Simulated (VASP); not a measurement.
# La3O2 (P-3m1) in VASP: a series of runs

La3O2 is run at these levels: PBE; tasks: single point, relaxation of cell and atoms.

Everything below comes from runs of VASP 6.6.1. Logs are shortened: lines on timing, memory, paths and dates and some standing lists are left out, and cuts for length are marked.

## (1) The cell of the first run

The structure is trigonal, space group P-3m1 (No. 164). Conventional cell: a = 3.686 Å, b = 3.686 Å, c = 9.455 Å, α = 90.00°, β = 90.00°, γ = 120.00°. Within 3.5 Å of La (site symmetry 3m) lie 3 O at 2.65 Å. Within 3.4 Å of La (site symmetry -3m) lie 6 O at 2.54 Å. Within 3.4 Å of O (site symmetry 3m) lie 6 La at 2.54 to 2.65 Å.

## (2) Single point, PBE

File INCAR:

```
  PREC = Accurate
  ENCUT = 520
  EDIFF = 1E-6
  ISMEAR = 0
  SIGMA = 0.1
  LREAL = F
  LASPH = T
  NELM = 100
  ALGO = Normal
  ISIF = 2
  LWAVE = F
  LCHARG = F
  GGA = PE
  NBANDS = 30
```

File KPOINTS:

```
Automatic mesh
0
Gamma
  6 6 2
```

File POSCAR:

```
La3O2
1.0
    3.6858608796      0.0000000000      0.0000000000
   -1.8429304398      3.1920491566      0.0000000000
    0.0000000000      0.0000000000      9.4550046030
La O
3 2
Direct
    0.3333333333      0.6666666667      0.1863006034
    0.0000000000      0.0000000000      0.5000000000
    0.6666666667      0.3333333333      0.8136993966
    0.6666666667      0.3333333333      0.3534512407
    0.3333333333      0.6666666667      0.6465487593
```

Potentials or basis: VASP PAW PBE potentials, release 64 (La, O).

The run is started by

```
$ cat potpaw_PBE.64/La/POTCAR potpaw_PBE.64/O/POTCAR > POTCAR
$ mpirun -np 1 vasp_std > vasp.out
```

OUTCAR:

```text
PREC = Accurate
   ENCUT = 520
   EDIFF = 1E-6
   ISMEAR = 0
   LREAL = F
   LASPH = T
   NELM = 100
   ISIF = 2
   GGA = PE

 ion  position               nearest neighbor table
   1  0.333  0.667  0.186-   4 2.65   4 2.65   4 2.65   2 3.65   2 3.65   2 3.65
   2  0.000  0.000  0.500-   4 2.54   5 2.54   4 2.54   5 2.54   4 2.54   5 2.54   1 3.65   3 3.65
                             1 3.65   3 3.65   3 3.65   1 3.65
   3  0.667  0.333  0.814-   5 2.65   5 2.65   5 2.65   2 3.65   2 3.65   2 3.65
   4  0.667  0.333  0.353-   2 2.54   2 2.54   2 2.54   1 2.65   1 2.65   1 2.65
   5  0.333  0.667  0.647-   2 2.54   2 2.54   2 2.54   3 2.65   3 2.65   3 2.65

  LATTYP: Found a hexagonal cell.
 ALAT       =     3.6858608796
 C/A-ratio  =     2.5652092990

  Lattice vectors:

 A1 = (   3.6858608796,   0.0000000000,   0.0000000000)
 A2 = (  -1.8429304398,   3.1920491566,   0.0000000000)
 A3 = (   0.0000000000,   0.0000000000,   9.4550046030)

Analysis of symmetry for initial positions (statically):
=====================================================================
 Subroutine PRICEL returns:
 Original cell was already a primitive cell.

 Routine SETGRP: Setting up the symmetry group for a
 hexagonal supercell.

 Subroutine GETGRP returns: Found 12 space group operations
 (whereof 12 operations were pure point group operations)
 out of a pool of 24 trial point group operations.

The static configuration has the point symmetry D_3d.

Analysis of symmetry for dynamics (positions and initial velocities):
=====================================================================
 Subroutine PRICEL returns:
 Original cell was already a primitive cell.

 Routine SETGRP: Setting up the symmetry group for a
 hexagonal supercell.

 Subroutine GETGRP returns: Found 12 space group operations
 (whereof 12 operations were pure point group operations)
 out of a pool of 24 trial point group operations.

The dynamic configuration has the point symmetry D_3d.

 Subroutine INISYM returns: Found 12 space group operations
 (whereof 12 operations are pure point group operations),
 and found     1 'primitive' translations

----------------------------------------------------------------------------------------

                                     Primitive cell

  volume of cell :     111.2424

  direct lattice vectors                    reciprocal lattice vectors
     3.685860880  0.000000000  0.000000000     0.271307039  0.156639192  0.000000000
    -1.842930440  3.192049157  0.000000000     0.000000000  0.313278384  0.000000000
     0.000000000  0.000000000  9.455004603     0.000000000  0.000000000  0.105764094

  length of vectors
     3.685860880  3.685860880  9.455004603     0.313278384  0.313278384  0.105764094

  position of ions in fractional coordinates (direct lattice)
     0.333333333  0.666666667  0.186300603
     0.000000000  0.000000000  0.500000000
     0.666666667  0.333333333  0.813699397
     0.666666667  0.333333333  0.353451241
     0.333333333  0.666666667  0.646548759

  ion indices of the primitive-cell ions
   primitive index   ion index
                 1           1
                 2           2
                 3           3
                 4           4
                 5           5

----------------------------------------------------------------------------------------

 KPOINTS: Automatic mesh

Automatic generation of k-mesh.
 Grid dimensions read from file:
 generate k-points for:    6    6    2

 Generating k-lattice:

  Cartesian coordinates                     Fractional coordinates (reciprocal lattice)
     0.045217840  0.026106532  0.000000000     0.166666667  0.000000000  0.000000000
     0.000000000  0.052213064  0.000000000     0.000000000  0.166666667  0.000000000
     0.000000000  0.000000000  0.052882047     0.000000000  0.000000000  0.500000000

  Length of vectors
     0.052213064  0.052213064  0.052882047

  Shift w.r.t. Gamma in fractional coordinates (k-lattice)
     0.000000000  0.000000000  0.000000000

 Subroutine IBZKPT returns following result:
 ===========================================

 Found     14 irreducible k-points:

 Following reciprocal coordinates:
            Coordinates               Weight
  0.000000  0.000000  0.000000      1.000000
  0.166667  0.000000  0.000000      6.000000
  0.333333 -0.000000  0.000000      6.000000
  0.500000 -0.000000  0.000000      3.000000
  0.166667  0.166667  0.000000      6.000000
  0.333333  0.166667  0.000000     12.000000
  0.333333  0.333333  0.000000      2.000000
  0.000000  0.000000  0.500000      1.000000
  0.166667  0.000000  0.500000      6.000000
  0.333333 -0.000000  0.500000      6.000000
  0.500000 -0.000000  0.500000      3.000000
  0.166667  0.166667  0.500000      6.000000
  0.333333  0.166667  0.500000     12.000000
  0.333333  0.333333  0.500000      2.000000
   k-points           NKPTS =     14   k-points in BZ     NKDIM =     14   number of bands    NBANDS=     30
   number of dos      NEDOS =    301   number of ions     NIONS =      5
   total plane-waves  NPLWV =  54880
   dimension x,y,z NGX =    28 NGY =   28 NGZ =   70
   dimension x,y,z NGXF=    56 NGYF=   56 NGZF=  140
   ions per type =               3   2
   NGX,Y,Z   is equivalent  to a cutoff of  12.63, 12.63, 12.31 a.u.
   NGXF,Y,Z  is equivalent  to a cutoff of  25.26, 25.26, 24.62 a.u.
 SYSTEM =  unknown system
   PREC   = accura    normal or accurate (medium, high low for compatibility)
   ISTART =      0    job   : 0-new  1-cont  2-samecut
   ICHARG =      2    charge: 1-file 2-atom 10-const
   ISPIN  =      1    spin polarized calculation?
   LNONCOLLINEAR =      F non collinear calculations
   LSORBIT =      F    spin-orbit coupling
   LASPH  =      T    aspherical Exc in radial PAW
   ENCUT  =  520.0 eV  38.22 Ry    6.18 a.u.   6.85  6.85 17.58*2*pi/ulx,y,z
   NELM   =    100;   NELMIN=  2; NELMDL= -5     # of ELM steps
   EDIFF  = 0.1E-05   stopping-criterion for ELM
   LREAL  =      F    real-space projection
   EDIFFG = 0.1E-04   stopping-criterion for IOM
   NSW    =      0    number of steps for IOM
   IBRION =     -1    ionic relax: 0-MD 1-quasi-New 2-CG
   NFREE  =      0    steps in history (QN), initial steepest desc. (CG)
   ISIF   =      2    stress and relaxation
   ISYM   =      2    0-nonsym 1-usesym 2-fastsym
   POTIM  = 0.5000    time-step for ionic-motion
   TEBEG  =    0.0;   TEEND  =   0.0 temperature during run
   PSTRESS=    0.0 pullay stress
   NELECT =      45.0000    total number of electrons
   NUPDOWN=      -1.0000    fix difference up-down
   EMIN   =  10.00;   EMAX   =-10.00  energy-range for DOS
   EFERMI =   0.00;   METHOD = LEGACY
   ISMEAR =     0;   SIGMA  =   0.10  broadening in eV -4-tet -1-fermi 0-gaus
   EFERMI_NEDOS =   21; number of points for ismear=-14 and -15
   IALGO  =     38    algorithm
   IMIX   =      4    mixing-type and parameters
     AMIX     =   0.40;   BMIX     =  1.00
     AMIX_MAG =   1.60;   BMIX_MAG =  1.00
  volume/ion in A,a.u.               =      22.25       150.14
  Fermi-wavevector in a.u.,A,eV,Ry     =   1.210753  2.287992 19.945094  1.465923
  Thomas-Fermi vector in A             =   2.346290
   LORBIT       =      0    0 simple, 1 ext, 2 COOP (PROOUT), +10 PAW based schemes
   GGA     = PE    functional components
   LHFCALC =     F    Hartree Fock is set to
   AEXX    =    0.0000 exact exchange contribution
   IVDW    =     0    specifies the selected vdW correction
   LEPSILON=     F    determine dielectric tensor
   LRPA    =     F    only Hartree local field effects (RPA)
 non-spin polarized calculation
 Gauss-broadening in eV      SIGMA  =   0.10
  energy-cutoff  :      520.00
  volume of cell :      111.24
 maximum number of plane-waves:      3042
 NGX is ok and might be reduce to    28
   NGX = 13   NGY = 13   NGZ = 35

 number of electron      45.0000009 magnetization

 Free energy of the ion-electron system (eV)
  ---------------------------------------------------
  ext. energy  EPLUGINS =         0.00000000
  ---------------------------------------------------
  free energy    TOTEN  =       -35.44693443 eV

  energy without entropy =      -35.42325417  energy(sigma->0) =      -35.43509430

 E-fermi :   8.9752     XC(G=0): -10.2661

 val. band max:        8.9513815460   @ k =   0.3333   0.1667   0.5000
 cond. band min:       9.0319572494   @ k =   0.3333   0.1667   0.0000
 fundamental gap:      0.0805757035
 Fermi energy:         8.9752454920

 k-point     1 :       0.0000    0.0000    0.0000
  band No.  band energies     occupation
      1     -23.9763      2.00000
      2     -23.8965      2.00000
      3     -23.6544      2.00000
      4     -11.0682      2.00000
      5     -10.2651      2.00000
      6      -7.3544      2.00000
[... 22 lines left out ...]
     29      10.6823      0.00000
     30      10.6847      0.00000

 k-point     2 :       0.1667    0.0000    0.0000
  band No.  band energies     occupation
      1     -23.9222      2.00000
      2     -23.8566      2.00000
      3     -23.6143      2.00000
      4     -10.9561      2.00000
      5     -10.4654      2.00000
      6      -7.6049      2.00000
[... 22 lines left out ...]
     29      10.7449      0.00000
     30      10.8628      0.00000

 k-point     3 :       0.3333   -0.0000    0.0000
  band No.  band energies     occupation
      1     -23.8097      2.00000
      2     -23.7765      2.00000
      3     -23.5320      2.00000
      4     -11.0117      2.00000
      5     -10.5931      2.00000
      6      -8.1483      2.00000
[... 22 lines left out ...]
     29      10.7357      0.00000
     30      10.8322      0.00000

 k-point     4 :       0.5000   -0.0000    0.0000
  band No.  band energies     occupation
      1     -23.7468      2.00000
      2     -23.7409      2.00000
      3     -23.4897      2.00000
      4     -11.2274      2.00000
      5     -10.4608      2.00000
      6      -8.4421      2.00000
[... 22 lines left out ...]
     29      10.8258      0.00000
     30      10.8268      0.00000

 k-point     5 :       0.1667    0.1667    0.0000
  band No.  band energies     occupation
      1     -23.8389      2.00000
      2     -23.7963      2.00000
      3     -23.5528      2.00000
      4     -10.7962      2.00000
      5     -10.7626      2.00000
      6      -7.8762      2.00000
[... 22 lines left out ...]
     29      10.8408      0.00000
     30      10.8859      0.00000

 k-point     6 :       0.3333    0.1667    0.0000
  band No.  band energies     occupation
      1     -23.7512      2.00000
      2     -23.7374      2.00000
      3     -23.4891      2.00000
      4     -11.0685      2.00000
      5     -10.6201      2.00000
      6      -8.2642      2.00000
[... 22 lines left out ...]
     29      10.7801      0.00000
     30      10.8534      0.00000

 k-point     7 :       0.3333    0.3333    0.0000
  band No.  band energies     occupation
      1     -23.7200      2.00000
      2     -23.7200      2.00000
      3     -23.4669      2.00000
      4     -10.8673      2.00000
      5     -10.8673      2.00000
      6      -8.1257      2.00000
[... 22 lines left out ...]
     29      10.7287      0.00000
     30      10.8116      0.00000

 k-point     8 :       0.0000    0.0000    0.5000
  band No.  band energies     occupation
      1     -23.9515      2.00000
      2     -23.9271      2.00000
      3     -23.6485      2.00000
      4     -11.0891      2.00000
      5     -10.2309      2.00000
      6      -7.4410      2.00000
[... 22 lines left out ...]
     29      10.7175      0.00000
     30      10.8450      0.00000

 k-point     9 :       0.1667    0.0000    0.5000
  band No.  band energies     occupation
      1     -23.8992      2.00000
      2     -23.8837      2.00000
      3     -23.6101      2.00000
      4     -10.9683      2.00000
      5     -10.4508      2.00000
      6      -7.6243      2.00000
[... 22 lines left out ...]
     29      10.7520      0.00000
     30      10.8752      0.00000

 k-point    10 :       0.3333   -0.0000    0.5000
  band No.  band energies     occupation
      1     -23.7970      2.00000
      2     -23.7903      2.00000
      3     -23.5309      2.00000
      4     -11.0132      2.00000
      5     -10.5898      2.00000
      6      -8.1221      2.00000
[... 22 lines left out ...]
     29      10.8096      0.00000
     30      10.8203      0.00000

 k-point    11 :       0.5000   -0.0000    0.5000
  band No.  band energies     occupation
      1     -23.7506      2.00000
      2     -23.7368      2.00000
      3     -23.4898      2.00000
      4     -11.2323      2.00000
      5     -10.4503      2.00000
      6      -8.3957      2.00000
[... 22 lines left out ...]
     29      10.8297      0.00000
     30      10.8378      0.00000

 k-point    12 :       0.1667    0.1667    0.5000
  band No.  band energies     occupation
      1     -23.8201      2.00000
      2     -23.8169      2.00000
      3     -23.5509      2.00000
      4     -10.7957      2.00000
      5     -10.7627      2.00000
      6      -7.8892      2.00000
[... 22 lines left out ...]
     29      10.7732      0.00000
     30      10.8858      0.00000

 k-point    13 :       0.3333    0.1667    0.5000
  band No.  band energies     occupation
      1     -23.7484      2.00000
      2     -23.7403      2.00000
      3     -23.4890      2.00000
      4     -11.0727      2.00000
      5     -10.6141      2.00000
      6      -8.2271      2.00000
[... 22 lines left out ...]
     29      10.8140      0.00000
     30      10.8434      0.00000

 k-point    14 :       0.3333    0.3333    0.5000
  band No.  band energies     occupation
      1     -23.7200      2.00000
      2     -23.7200      2.00000
      3     -23.4669      2.00000
      4     -10.8687      2.00000
      5     -10.8687      2.00000
      6      -8.1729      2.00000
[... 22 lines left out ...]
     29      10.7442      0.00000
     30      10.8682      0.00000

------------------------ aborting loop because EDIFF is reached ----------------------------------------

  FORCE on cell =-STRESS in cart. coord.  units (eV):
  Direction    XX          YY          ZZ          XY          YZ          ZX
  --------------------------------------------------------------------------------------
  -------------------------------------------------------------------------------------
  Total       -0.0681195     -0.0681195      0.0465364      0.0000000     -0.0000000      0.0000000
  in kB       -0.9810970     -0.9810970      0.6702436      0.0000000     -0.0000000      0.0000000
  external PRESSURE =      -0.4306501 kB  Pullay stress =       0.0000000 kB

 VOLUME and BASIS-vectors are now :
 -----------------------------------------------------------------------------
  energy-cutoff  :      520.00
  volume of cell :      111.24
      direct lattice vectors                 reciprocal lattice vectors
     3.685860880  0.000000000  0.000000000     0.271307039  0.156639192  0.000000000
    -1.842930440  3.192049157  0.000000000     0.000000000  0.313278384  0.000000000
     0.000000000  0.000000000  9.455004603     0.000000000  0.000000000  0.105764094

 POSITION                                       TOTAL-FORCE (eV/Angst)
 -----------------------------------------------------------------------------------
     -0.00000      2.12803      1.76147        -0.000000      0.000000      0.001668
      0.00000      0.00000      4.72750         0.000000      0.000000      0.000000
      1.84293      1.06402      7.69353         0.000000      0.000000     -0.001668
      1.84293      1.06402      3.34188         0.000000     -0.000000      0.005693
     -0.00000      2.12803      6.11312         0.000000      0.000000     -0.005693
 -----------------------------------------------------------------------------------
    total drift:                                0.000000      0.000000     -0.000000

  FREE ENERGIE OF THE ION-ELECTRON SYSTEM (eV)
  ---------------------------------------------------
  free  energy   TOTEN  =       -35.4469344329 eV

  energy  without entropy=      -35.4232541742  energy(sigma->0) =      -35.43509430
```

It took 49 s on 1 thread of Intel Xeon 6975P-C (Granite Rapids), shared host; peak memory 0.24 GiB.

What came out:

```
Free energy   : -35.4469 eV
Pressure      : 0.0 GPa
Largest force : 0.006 eV/Å
```

Forces in eV/Å, atoms in the order of the input:
```
La   0.000  0.000  0.002
La   0.000  0.000  0.000
La   0.000  0.000 -0.002
O    0.000  0.000  0.006
O    0.000  0.000 -0.006
```

Stress tensor (GPa, compression positive):
```
-0.10  0.00  0.00
 0.00 -0.10  0.00
 0.00  0.00  0.07
```

Levels at points of the mesh, in eV from the Fermi level:
```csv
k point,band 21,band 22,band 23,band 24,band 25,band 26
"(0.00, 0.00, 0.00)",-1.70,-0.49,0.57,1.06,1.25,1.25
"(0.50, 0.00, 0.00)",-1.65,-0.53,-0.19,0.93,1.04,1.73
"(0.00, 0.00, 0.50)",-1.34,-0.54,0.16,0.85,1.28,1.28
"(0.50, 0.00, 0.50)",-1.42,-0.76,-0.08,0.33,1.53,1.63
```

Caveat: spin-orbit coupling is left out, which moves the levels of the heavy elements; an odd number of electrons without spin polarisation forces a metal; a magnetic or distorted state may lie lower.

## (3) Single point, PBE

This run uses another cell than the first one, of 29.62 Å³/atom, 1.331 times its volume.

File INCAR:

```
SYSTEM = La3O2
PREC     = Accurate       ! precision mode
ENCUT    = 520            ! plane-wave cutoff, eV
EDIFF    = 1E-6           ! SCF threshold, eV
ISMEAR   = 0              ! smearing method
SIGMA    = 0.1            ! smearing width, eV
LREAL    = .FALSE.        ! projectors in reciprocal space
LASPH    = .TRUE.         ! aspherical terms in the spheres
NELM     = 80             ! most SCF steps
ALGO     = Normal         ! electronic algorithm
ISIF     = 2              ! what is computed and relaxed
LWAVE    = .FALSE.        ! write WAVECAR
LCHARG   = .TRUE.         ! write CHGCAR
GGA      = PE             ! functional
LELF     = .TRUE.         ! ELF
LVHAR    = .TRUE.       
NBANDS   = 30             ! bands
```

File KPOINTS:

```
Automatic mesh
0
G
  6 6 2
  0 0 0
```

File POSCAR:

```
La3O2
1.0
    4.7764457200      0.0000000000      0.0000000000
   -2.3882228600      4.1365233400      0.0000000000
    0.0000000000      0.0000000000      7.4951275500
La O
3 2
Direct
    0.3333333300      0.6666666700      0.1454421400
    0.0000000000      0.0000000000      0.5000000000
    0.6666666700      0.3333333300      0.8545578600
    0.6666666700      0.3333333300      0.2518665800
    0.3333333300      0.6666666700      0.7481334200
```

Potentials or basis: VASP PAW PBE potentials, release 64 (La, O).

The run is started by

```
$ cat potpaw_PBE.64/La/POTCAR potpaw_PBE.64/O/POTCAR > POTCAR
$ mpirun -np 1 vasp_std > vasp.out
```

It took 72 s on 1 thread of Intel Xeon 6975P-C (Granite Rapids), shared host; peak memory 0.28 GiB.

It converged, with:

```
Free energy   : -30.1915 eV
Pressure      : -12.9 GPa
Largest force : 0.696 eV/Å
```

Forces in eV/Å, atoms in the order of the input:
```
La   0.000  0.000  0.449
La   0.000  0.000  0.000
La   0.000  0.000 -0.449
O    0.000  0.000 -0.696
O    0.000  0.000  0.696
```

Stress tensor (GPa, compression positive):
```
-14.95   0.00   0.00
  0.00 -14.95   0.00
  0.00   0.00  -8.76
```

Levels at points of the mesh, in eV from the Fermi level:
```tsv
k point	band 21	band 22	band 23	band 24	band 25	band 26
(0.00, 0.00, 0.00)	-1.61	-0.45	-0.45	-0.20	0.64	0.82
(0.50, 0.00, 0.00)	-0.78	-0.11	0.26	0.33	0.55	0.79
(0.00, 0.00, 0.50)	-0.48	-0.13	0.15	0.15	0.23	0.30
(0.50, 0.00, 0.50)	-0.33	-0.15	-0.01	0.53	0.74	0.84
```

Caveat: the k points lie up to 0.42 Å⁻¹ apart; spin-orbit coupling is left out, which moves the levels of the heavy elements; an odd number of electrons without spin polarisation forces a metal; a magnetic or distorted state may lie lower.

(Part 1 of 2 ends here.)
